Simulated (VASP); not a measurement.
A run of VASP 6.6.1 is set up as follows.

The input INCAR:

```
PREC = Accurate
ENCUT = 840
EDIFF = 1E-6
ISMEAR = 0
SIGMA = 0.02
LREAL = False
LASPH = True
NELM = 120
ALGO = Normal
ISIF = 2
LWAVE = False
LCHARG = False
GGA = PE
NBANDS = 24
GGA_COMPAT = False
```

The input KPOINTS:

```
regular mesh
0
Gamma
  8 8 6
```

Contents of POSCAR:

```
MgO
1.0
    2.9422714537      0.0000000000      0.0000000000
    0.0000000000      2.9422714537      0.0000000000
    0.0000000000      0.0000000000      4.3207801591
Mg O
2 2
Direct
    0.0000000000      0.0000000000      0.0000000000
    0.5000000000      0.5000000000      0.5000000000
    0.5000000000      0.5000000000      0.0000000000
    0.0000000000      0.0000000000      0.5000000000
```

Potentials or basis: VASP PAW PBE potentials, release 64 (Mg_sv, O).

Command:

```bash
$ cat potpaw_PBE.64/Mg_sv/POTCAR potpaw_PBE.64/O/POTCAR > POTCAR
$ mpirun -np 1 vasp_std > vasp.out
```

Q: What does it give for the band gap on the k mesh?

A: 4.67 eV.

Q: Estimate the pressure.

A: 5.0 GPa.

Stress tensor (GPa, compression positive):
```
 7.59  0.00  0.00
 0.00  7.59  0.00
 0.00  0.00 -0.04
```

Caveat: the stress differs along the axes, from -0 to 8 GPa.

Cost: the PBE single point behind this (4 atoms in its input) took 56 s of wall time on one MPI rank of AMD EPYC 7R13 (Zen 3). The host was shared with other jobs, which can slow a run.
